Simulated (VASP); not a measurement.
In3GaSbN: single point with PBE

In3GaSbN:

```
In Ga Sb N
1.0
     2.69668   -5.34223    0.00000
     2.69668    5.34223    0.00000
     0.00000    0.00000    5.62745
In Ga Sb N
3 1 1 1
Direct
  0.20114 0.79886 0.50000
  0.79886 0.20114 0.50000
  0.00000 0.00000 0.00000
  0.50000 0.50000 0.00000
  0.50000 0.50000 0.50000
  0.00000 0.00000 0.50000
```

The cell was generated, and may not be a known phase.

```yaml
Program: VASP 6.6.1
Task: single point
Functional: PBE
Potentials_or_basis: VASP PAW PBE potentials, release 64 (In_d, Ga_d, Sb, N)
Cutoff: 520 eV
k_mesh: 4 × 4 × 4
Occupations: gaussian, width 0.1 eV
Spin: no spin polarisation
Dipole_correction: no
Further_INCAR_settings: ALGO = Normal; EDIFF = 1e-06; NBANDS = 40
```

| Property | Result |
| --- | --- |
| Pressure | 0.1 GPa |
| Largest force | 0.021 eV/Å |
| Band gap on the k mesh | zero (bands 31 and 32 overlap by 1.18 eV) |

Forces in eV/Å, atoms in the order of the input:
```
In   0.000 -0.021  0.000
In   0.000  0.021  0.000
In   0.000  0.000  0.000
Ga   0.000  0.000  0.000
Sb   0.000  0.000  0.000
N    0.000  0.000  0.000
```

Stress tensor (GPa, compression positive):
```
 0.15  0.00  0.00
 0.00  0.10  0.00
 0.00  0.00 -0.07
```

Levels at points of the mesh, in eV from the Fermi level:
```
           k point  band 27  band 28  band 29  band 30  band 31  band 32  band 33  band 34  band 35  band 36
(0.00, 0.00, 0.00)    -4.44    -2.53    -1.63    -1.13    -0.82    -0.73     0.67     1.43     2.86     3.56
(0.50, 0.00, 0.00)    -3.20    -3.20    -1.94    -1.35    -0.77     0.62     1.55     1.68     1.82     1.93
(0.50, 0.50, 0.00)    -2.63    -1.81    -1.50    -0.83    -0.10    -0.08     0.26     0.31     0.90     3.44
(0.00, 0.00, 0.50)    -3.09    -2.29    -1.36    -1.03    -0.57    -0.16     0.38     1.55     1.89     2.56
(0.50, 0.00, 0.50)    -1.87    -1.44    -1.13    -0.73    -0.60    -0.06     0.74     1.49     3.05     3.31
(0.50, 0.50, 0.50)    -2.53    -2.43    -1.48    -0.64    -0.47     0.29     1.14     2.10     2.70     3.19
```

Run time: 2.7 min on 1 thread of Intel(R) Xeon(R) Platinum 8488C (Sapphire Rapids), on a shared host, peak memory 0.38 GiB.

Caveat: spin-orbit coupling is left out, which moves the levels of the heavy elements.
